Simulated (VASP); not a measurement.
The system is AlCo.

```
Co Al
1.0
     2.81940    0.00000    0.00000
     0.00000    2.81940    0.00000
     0.00000    0.00000    2.81940
Co Al
1 1
Direct
  0.50000 0.50000 0.50000
  0.00000 0.00000 0.00000
```

Base run:

```yaml
Program: VASP 6.6.1
Functional: PBEsol
Potentials_or_basis: VASP PAW PBE potentials, release 64 (Co, Al)
Cutoff: 600 eV
k_mesh: 9 × 9 × 9
Occupations: fermi-dirac, width 0.05 eV
Spin: collinear spin, ferromagnetic start
Starting_moments: "[2.0, 0.0] μB"
Hubbard_terms: Co d U = 4.0 eV
```

Its results: pressure -0.7 GPa; net moment 0.55 μB per cell; site moments Co +0.72; Al -0.03 μB.

Problem. The run is repeated on the same cell with these changes: hubbard terms from Co d U = 4.0 eV to Co d U = 6.0 eV. What comes out?

Solution. Pressure 16.7 GPa; net moment 1.34 μB per cell; site moments Co +1.50; Al -0.03 μB.

Caveats: the PAW data sets were made with another functional, which shifts forces and pressure a little; the U is typed as a test and isn't derived for this compound; the cell stands under pressure (at least some runs).

Run times: of two timed runs behind this (PBEsol+U single point; inputs of 2 atoms), the shorter needed 11 s of wall time and the longer 23 s, on one MPI rank of Intel Xeon 6975P-C (Granite Rapids). Launch command: `mpirun -np 1 vasp_std > vasp.out`. The hosts were shared with other jobs, which can slow a run.
